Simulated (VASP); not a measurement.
Input of a VASP 6.6.1 run:

INCAR

```
SYSTEM = LaSc
PREC     = Accurate       ! precision mode
ENCUT    = 520            ! plane-wave cutoff, eV
EDIFF    = 1E-6           ! SCF threshold, eV
ISMEAR   = -1             ! smearing method
SIGMA    = 0.1            ! smearing width, eV
LREAL    = .False.        ! projectors in reciprocal space
LASPH    = .True.         ! aspherical terms in the spheres
NELM     = 80             ! most SCF steps
ALGO     = Normal         ! electronic algorithm
ISIF     = 2              ! what is computed and relaxed
LWAVE    = .False.        ! write WAVECAR
LCHARG   = .False.        ! write CHGCAR
GGA      = CA             ! functional
NBANDS   = 30             ! bands
```

File KPOINTS:

```
Automatic mesh
0
Gamma
  6 6 2
  0 0 0
```

POSCAR

```
LaSc
1.0
    3.4052277294      0.0000000000      0.0000000000
   -1.7026138647      2.9490137193      0.0000000000
    0.0000000000      0.0000000000     10.6195170666
Sc La
2 2
Direct
    0.3333333333      0.6666666667      0.2500000000
    0.6666666667      0.3333333333      0.7500000000
    0.0000000000      0.0000000000      0.0000000000
    0.0000000000      0.0000000000      0.5000000000
```

Potentials or basis: VASP PAW LDA potentials, release 64 (Sc_sv, La).

Command:

```console
$ cat potpaw_LDA.64/Sc_sv/POTCAR potpaw_LDA.64/La/POTCAR > POTCAR
$ mpirun -np 1 vasp_std > vasp.out
```

**Question.** Predict the pressure.

**Answer.** 0.0 GPa.

**Question.** What does it give for the band gap on the k mesh?

**Answer.** Zero (bands 22 and 23 overlap by 1.23 eV).

Caveat: spin-orbit coupling is left out, which moves the levels of the heavy elements.

Timing: the LDA single point behind this (4 atoms in its input) took 1.9 min (wall time) on one MPI rank of Intel Xeon 8259CL. The host was shared with other jobs.
